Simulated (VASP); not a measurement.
MnS: single point with PBEsol

The system is MnS.

```
Mn S
1.0
     0.00000    2.80611    2.80611
     2.80611    0.00000    2.80611
     2.80611    2.80611    0.00000
Mn S
1 1
Cartesian
  0.0000 0.0000 0.0000
  4.2092 4.2092 4.2092
```

```json
{
 "Program": "VASP 6.6.1",
 "Task": "single point",
 "Functional": "PBEsol",
 "Potentials or basis": "VASP PAW PBE potentials, release 64 (Mn_pv, S)",
 "Cutoff": "520 eV",
 "k mesh": "16 × 16 × 16",
 "Occupations": "gaussian, width 0.15 eV",
 "Spin": "collinear spin, ferromagnetic start",
 "Starting moments": "[1.312, 0.0] μB",
 "Fixed moment": "1.3125 μB"
}
```

| Property | Result |
| --- | --- |
| Pressure | -22.0 GPa |
| Net moment | 1.31 μB per cell |
| Site moments | Mn +1.39; S -0.09 μB |
| Valence electrons inside the program's atomic spheres | Mn 11.48; S 3.59 |

Run time: 120 s on 1 thread of Intel(R) Xeon(R) 6975P-C (Granite Rapids) (shared host), peak memory 0.33 GiB.

Caveat: the cell stands under tension; the PAW data sets were made with another functional, which shifts forces and pressure a little; the total moment is fixed, so each spin has its own Fermi level and the state may be an excited one; a cell with one magnetic atom can't hold antiferromagnetic order, which such compounds often take.
